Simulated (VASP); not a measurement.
# BN (R3m) in VASP: notebook

Runs on BN. Level: PBEsol. Tasks: single point.

Program: VASP 6.6.1. These are calculated values, not measurements. Logs are shortened: lines on timing, memory, paths and dates and some standing lists are left out, and cuts for length are marked.

## Step 1: The cell of the first run

It takes space group R3m (No. 160, trigonal). The conventional cell has a = 2.511 Å, b = 2.511 Å, c = 6.263 Å, α = 90.00°, β = 90.00°, γ = 120.00°. Within 2.1 Å of B (site symmetry 3m) lie 4 N at 1.54 to 1.56 Å. Within 2.1 Å of N (site symmetry 3m) lie 4 B at 1.54 to 1.56 Å.

## Step 2: Single point, PBEsol (strained cell)

Input file INCAR:

```
ALGO     = Normal         # electronic algorithm
EDIFF    = 1E-6           # SCF threshold, eV
ENCUT    = 600            # plane-wave cutoff, eV
GGA      = PS             # functional
GGA_COMPAT= F            
ISIF     = 2              # what is computed and relaxed
ISMEAR   = 0              # smearing method
LASPH    = T              # aspherical terms in the spheres
LCHARG   = F              # write CHGCAR
LREAL    = F              # projectors in reciprocal space
LWAVE    = F              # write WAVECAR
NBANDS   = 11             # bands
NELM     = 120            # most SCF steps
PREC     = Accurate       # precision mode
SIGMA    = 0.02           # smearing width, eV
```

Input file KPOINTS:

```
k-points
0
Gamma
  9 9 9
```

Input file POSCAR:

```
BN
1.0
    0.0216211596      1.7971314206      1.7971314206
    1.7971314206      0.0216211596      1.7971314206
    1.7971314206      1.7971314206      0.0216211596
B N
1 1
Direct
    0.0001999443      0.0001999443      0.0001999443
    0.2498000557      0.2498000557      0.2498000557
```

Potentials or basis: VASP PAW PBE potentials, release 64 (B, N).

Run with:

```sh
cat potpaw_PBE.64/B/POTCAR potpaw_PBE.64/N/POTCAR > POTCAR
mpirun -np 1 vasp_std > vasp.out
```

OUTCAR:

```text
EDIFF = 1E-6
   ENCUT = 600
   GGA = PS
   ISIF = 2
   ISMEAR = 0
   LASPH = T
   LREAL = F
   NELM = 120
   PREC = Accurate

 ion  position               nearest neighbor table
   1  0.000  0.000  0.000-   2 1.54   2 1.54   2 1.54   2 1.56
   2  0.250  0.250  0.250-   1 1.54   1 1.54   1 1.54   1 1.56

  LATTYP: Found a trigonal (rhomboedric) cell.
 ALAT       =     2.5416195940
 COS(alpha) =     0.5119938747

  Lattice vectors:

 A1 = (   0.0216211596,   1.7971314206,   1.7971314206)
 A2 = (   1.7971314206,   0.0216211596,   1.7971314206)
 A3 = (   1.7971314206,   1.7971314206,   0.0216211596)

Analysis of symmetry for initial positions (statically):
=====================================================================
 Subroutine PRICEL returns:
 Original cell was already a primitive cell.

 Routine SETGRP: Setting up the symmetry group for a
 trigonal (rhombohedral) supercell.

 Subroutine GETGRP returns: Found  6 space group operations
 (whereof  6 operations were pure point group operations)
 out of a pool of 12 trial point group operations.

The static configuration has the point symmetry C_3v.

Analysis of symmetry for dynamics (positions and initial velocities):
=====================================================================
 Subroutine PRICEL returns:
 Original cell was already a primitive cell.

 Routine SETGRP: Setting up the symmetry group for a
 trigonal (rhombohedral) supercell.

 Subroutine GETGRP returns: Found  6 space group operations
 (whereof  6 operations were pure point group operations)
 out of a pool of 12 trial point group operations.

The dynamic configuration has the point symmetry C_3v.

 Subroutine INISYM returns: Found  6 space group operations
 (whereof  6 operations are pure point group operations),
 and found     1 'primitive' translations

----------------------------------------------------------------------------------------

                                     Primitive cell

  volume of cell :      11.3988

  direct lattice vectors                    reciprocal lattice vectors
     0.021621160  1.797131421  1.797131421    -0.283293067  0.279925306  0.279925306
     1.797131421  0.021621160  1.797131421     0.279925306 -0.283293067  0.279925306
     1.797131421  1.797131421  0.021621160     0.279925306  0.279925306 -0.283293067

  length of vectors
     2.541619594  2.541619594  2.541619594     0.486796996  0.486796996  0.486796996

  position of ions in fractional coordinates (direct lattice)
     0.000199944  0.000199944  0.000199944
     0.249800056  0.249800056  0.249800056

  ion indices of the primitive-cell ions
   primitive index   ion index
                 1           1
                 2           2

----------------------------------------------------------------------------------------

 KPOINTS: k-points

Automatic generation of k-mesh.
 Grid dimensions read from file:
 generate k-points for:    9    9    9

 Generating k-lattice:

  Cartesian coordinates                     Fractional coordinates (reciprocal lattice)
    -0.031477007  0.031102812  0.031102812     0.111111111  0.000000000  0.000000000
     0.031102812 -0.031477007  0.031102812     0.000000000  0.111111111  0.000000000
     0.031102812  0.031102812 -0.031477007     0.000000000  0.000000000  0.111111111

  Length of vectors
     0.054088555  0.054088555  0.054088555

  Shift w.r.t. Gamma in fractional coordinates (k-lattice)
     0.000000000  0.000000000  0.000000000

 Subroutine IBZKPT returns following result:
 ===========================================

 Found     85 irreducible k-points:

 Following reciprocal coordinates:
            Coordinates               Weight
  0.000000  0.000000  0.000000      1.000000
  0.111111  0.000000  0.000000      6.000000
  0.222222  0.000000  0.000000      6.000000
  0.333333  0.000000  0.000000      6.000000
  0.444444  0.000000  0.000000      6.000000
  0.111111  0.111111  0.000000      6.000000
[... 16 lines left out ...]
 -0.333333  0.333333  0.000000      6.000000
  0.444444  0.444444 -0.000000      6.000000
 [... further k-points ...]
   k-points           NKPTS =     85   k-points in BZ     NKDIM =     85   number of bands    NBANDS=     11
   number of dos      NEDOS =    301   number of ions     NIONS =      2
   total plane-waves  NPLWV =   8000
   dimension x,y,z NGX =    20 NGY =   20 NGZ =   20
   dimension x,y,z NGXF=    40 NGYF=   40 NGZF=   40
   ions per type =               1   1
   NGX,Y,Z   is equivalent  to a cutoff of  13.08, 13.08, 13.08 a.u.
   NGXF,Y,Z  is equivalent  to a cutoff of  26.16, 26.16, 26.16 a.u.
 SYSTEM =  unknown system
   PREC   = accura    normal or accurate (medium, high low for compatibility)
   ISTART =      0    job   : 0-new  1-cont  2-samecut
   ICHARG =      2    charge: 1-file 2-atom 10-const
   ISPIN  =      1    spin polarized calculation?
   LNONCOLLINEAR =      F non collinear calculations
   LSORBIT =      F    spin-orbit coupling
   LASPH  =      T    aspherical Exc in radial PAW
   ENCUT  =  600.0 eV  44.10 Ry    6.64 a.u.   5.08  5.08  5.08*2*pi/ulx,y,z
   NELM   =    120;   NELMIN=  2; NELMDL= -5     # of ELM steps
   EDIFF  = 0.1E-05   stopping-criterion for ELM
   LREAL  =      F    real-space projection
   EDIFFG = 0.1E-04   stopping-criterion for IOM
   NSW    =      0    number of steps for IOM
   IBRION =     -1    ionic relax: 0-MD 1-quasi-New 2-CG
   NFREE  =      0    steps in history (QN), initial steepest desc. (CG)
   ISIF   =      2    stress and relaxation
   ISYM   =      2    0-nonsym 1-usesym 2-fastsym
   POTIM  = 0.5000    time-step for ionic-motion
   TEBEG  =    0.0;   TEEND  =   0.0 temperature during run
   PSTRESS=    0.0 pullay stress
   NELECT =       8.0000    total number of electrons
   NUPDOWN=      -1.0000    fix difference up-down
   EMIN   =  10.00;   EMAX   =-10.00  energy-range for DOS
   EFERMI =   0.00;   METHOD = LEGACY
   ISMEAR =     0;   SIGMA  =   0.02  broadening in eV -4-tet -1-fermi 0-gaus
   EFERMI_NEDOS =   21; number of points for ismear=-14 and -15
   IALGO  =     38    algorithm
   IMIX   =      4    mixing-type and parameters
     AMIX     =   0.40;   BMIX     =  1.00
     AMIX_MAG =   1.60;   BMIX_MAG =  1.00
  volume/ion in A,a.u.               =       5.70        38.46
  Fermi-wavevector in a.u.,A,eV,Ry     =   1.454849  2.749266 28.797889  2.116585
  Thomas-Fermi vector in A             =   2.571952
   LORBIT       =      0    0 simple, 1 ext, 2 COOP (PROOUT), +10 PAW based schemes
   GGA     = PS    functional components
   LHFCALC =     F    Hartree Fock is set to
   AEXX    =    0.0000 exact exchange contribution
   IVDW    =     0    specifies the selected vdW correction
   LEPSILON=     F    determine dielectric tensor
   LRPA    =     F    only Hartree local field effects (RPA)
 non-spin polarized calculation
 Gauss-broadening in eV      SIGMA  =   0.02
  energy-cutoff  :      600.00
  volume of cell :       11.40
 maximum number of plane-waves:       389
   NGX = 11   NGY = 11   NGZ = 11

 number of electron       7.9999998 magnetization

 Free energy of the ion-electron system (eV)
  ---------------------------------------------------
  ext. energy  EPLUGINS =         0.00000000
  ---------------------------------------------------
  free energy    TOTEN  =       -18.33021265 eV

  energy without entropy =      -18.33021265  energy(sigma->0) =      -18.33021265

 E-fermi :   8.0541     XC(G=0): -13.1902

 val. band max:        7.8485986839   @ k =   0.0000   0.0000   0.0000
 cond. band min:      12.2741134628   @ k =   0.4444   0.4444  -0.0000
 fundamental gap:      4.4255147789
 Fermi energy:         8.0541360428

 k-point     1 :       0.0000    0.0000    0.0000
  band No.  band energies     occupation
      1     -12.8580      2.00000
      2       7.7206      2.00000
      3       7.8486      2.00000
      4       7.8486      2.00000
      5      16.3439      0.00000
      6      16.8935      0.00000
      7      16.8935      0.00000
      8      18.7354      0.00000
      9      32.9851      0.00000
     10      35.9386      0.00000
     11      35.9386      0.00000

 k-point     2 :       0.1111    0.0000    0.0000
  band No.  band energies     occupation
      1     -12.5453      2.00000
      2       6.2750      2.00000
      3       7.4113      2.00000
      4       7.5124      2.00000
      5      16.7661      0.00000
      6      17.2732      0.00000
      7      17.3816      0.00000
      8      19.7088      0.00000
      9      32.3728      0.00000
     10      32.7923      0.00000
     11      33.0054      0.00000

 k-point     3 :       0.2222    0.0000    0.0000
  band No.  band energies     occupation
      1     -11.6268      2.00000
      2       3.0673      2.00000
      3       6.7313      2.00000
      4       6.8033      2.00000
      5      17.4257      0.00000
      6      18.0130      0.00000
      7      18.2762      0.00000
      8      21.4757      0.00000
      9      31.1838      0.00000
     10      31.5980      0.00000
     11      31.7239      0.00000

 k-point     4 :       0.3333    0.0000    0.0000
  band No.  band energies     occupation
      1     -10.1967      2.00000
      2      -0.2798      2.00000
      3       6.1174      2.00000
      4       6.1561      2.00000
      5      17.8834      0.00000
      6      18.4814      0.00000
      7      18.7219      0.00000
      8      22.6768      0.00000
      9      31.1443      0.00000
     10      32.1305      0.00000
     11      32.7037      0.00000
[... 239 lines left out ...]
 k-point    22 :      -0.4444    0.3333    0.0000
  band No.  band energies     occupation
      1      -7.1123      2.00000
      2      -0.8886      2.00000
      3       0.8050      2.00000
      4       3.3649      2.00000
      5      14.3440      0.00000
      6      20.4265      0.00000
      7      23.9626      0.00000
      8      24.6634      0.00000
      9      27.5863      0.00000
     10      34.9263      0.00000
     11      36.3968      0.00000

 k-point    23 :      -0.3333    0.3333    0.0000
  band No.  band energies     occupation
      1      -7.1710      2.00000
      2      -0.9262      2.00000
      3       0.1697      2.00000
      4       4.0793      2.00000
      5      15.4742      0.00000
      6      22.4152      0.00000
      7      22.8620      0.00000
      8      24.4490      0.00000
      9      26.2163      0.00000
     10      32.9060      0.00000
     11      35.2334      0.00000

 k-point    24 :       0.4444    0.4444   -0.0000
  band No.  band energies     occupation
      1      -7.3982      2.00000
      2      -0.9122      2.00000
      3       2.6725      2.00000
      4       2.9136      2.00000
      5      12.2741      0.00000
      6      17.2181      0.00000
      7      25.8563      0.00000
      8      25.9019      0.00000
      9      28.8671      0.00000
     10      35.7567      0.00000
     11      42.2858      0.00000

 [... further k-points ...]
[... 5 lines left out ...]
  --------------------------------------------------------------------------------------
  -------------------------------------------------------------------------------------
  Total        0.8404573      0.8404573      0.8404573     -0.4190227     -0.4190227     -0.4190227
  in kB      118.1314054    118.1314054    118.1314054    -58.8961964    -58.8961964    -58.8961964
  external PRESSURE =     118.1314054 kB  Pullay stress =       0.0000000 kB

 VOLUME and BASIS-vectors are now :
 -----------------------------------------------------------------------------
  energy-cutoff  :      600.00
  volume of cell :       11.40
      direct lattice vectors                 reciprocal lattice vectors
     0.021621160  1.797131421  1.797131421    -0.283293067  0.279925306  0.279925306
     1.797131421  0.021621160  1.797131421     0.279925306 -0.283293067  0.279925306
     1.797131421  1.797131421  0.021621160     0.279925306  0.279925306 -0.283293067

 POSITION                                       TOTAL-FORCE (eV/Angst)
 -----------------------------------------------------------------------------------
      0.00072      0.00072      0.00072         0.003403      0.003403      0.003403
      0.90325      0.90325      0.90325        -0.003403     -0.003403     -0.003403
 -----------------------------------------------------------------------------------
    total drift:                                0.000008      0.000008      0.000008

  FREE ENERGIE OF THE ION-ELECTRON SYSTEM (eV)
  ---------------------------------------------------
  free  energy   TOTEN  =       -18.3302126530 eV

  energy  without entropy=      -18.3302126530  energy(sigma->0) =      -18.33021265
```

Run time: 9.5 s. Hardware: 1 thread of AMD EPYC 7R43 (Zen 3), shared host; peak memory 0.09 GiB.

What came out:

```
Free energy            : -18.3302 eV
Pressure               : 11.8 GPa
Largest force          : 0.006 eV/Å
Band gap on the k mesh : 4.43 eV (least direct gap 8.50 eV)
```

Forces in eV/Å, atoms in the order of the input:
```
B    0.003  0.003  0.003
N   -0.003 -0.003 -0.003
```

Stress tensor (GPa, compression positive):
```
11.81 -5.89 -5.89
-5.89 11.81 -5.89
-5.89 -5.89 11.81
```

Levels at points of the mesh, in eV from the valence-band top:
| k point | band 2 | band 3 | band 4 | band 5 | band 6 | band 7 |
| --- | --- | --- | --- | --- | --- | --- |
| (0.00, 0.00, 0.00) | -0.13 | 0.00 | 0.00 | 8.50 | 9.04 | 9.04 |

Caveat: the cell differs from its parent crystal (strained cell); the cell stands under pressure; the PAW data sets were made with another functional, which shifts forces and pressure a little. A k mesh can miss the band edges.

## Step 3: Single point, PBEsol (strained cell)

Input file INCAR:

```
SYSTEM = BN
  ALGO = Normal
  EDIFF = 1E-6
  ENCUT = 600
  GGA = PS
  GGA_COMPAT = .FALSE.
  ISIF = 2
  ISMEAR = 0
  LASPH = .TRUE.
  LCHARG = .TRUE.
  LELF = .TRUE.
  LREAL = .FALSE.
  LVHAR = .TRUE.
  LWAVE = .FALSE.
  NBANDS = 11
  NELM = 120
  PREC = Accurate
  SIGMA = 0.02
```

Input file KPOINTS:

```
k-points
0
G
  9 9 9
  0 0 0
```

Input file POSCAR:

```
BN
1.0
    0.0210958636      1.7966061246      1.7966061246
    1.7966061246      0.0210958636      1.7966061246
    1.7966061246      1.7966061246      0.0210958636
B N
1 1
Direct
    0.0001999443      0.0001999443      0.0001999443
    0.2498000557      0.2498000557      0.2498000557
```

Potentials or basis: VASP PAW PBE potentials, release 64 (B, N).

Run with:

```sh
cat potpaw_PBE.64/B/POTCAR potpaw_PBE.64/N/POTCAR > POTCAR
mpirun -np 1 vasp_std > vasp.out
```

Wall time 9.8 s (1 thread of AMD EPYC 7R43 (Zen 3), shared host); peak memory 0.09 GiB.

It converged, with:

```yaml
Free_energy: -18.3302 eV
Pressure: 12.0 GPa
Largest_force: 0.005 eV/Å
Band_gap_on_the_k_mesh: 4.43 eV (least direct gap 8.51 eV)
```

Forces on the atoms (eV/Å):
```
B    0.003  0.003  0.003
N   -0.003 -0.003 -0.003
```

Stress tensor (GPa, compression positive):
```
11.99 -5.75 -5.75
-5.75 11.99 -5.75
-5.75 -5.75 11.99
```

Levels at points of the mesh, in eV from the valence-band top:
| k point | band 2 | band 3 | band 4 | band 5 | band 6 | band 7 |
| --- | --- | --- | --- | --- | --- | --- |
| (0.00, 0.00, 0.00) | -0.13 | 0.00 | 0.00 | 8.51 | 9.04 | 9.04 |

Caveat: the cell differs from its parent crystal (strained cell); the cell stands under pressure; the PAW data sets were made with another functional, which shifts forces and pressure a little. A k mesh can miss the band edges.

(Part 1 of 2 ends here.)
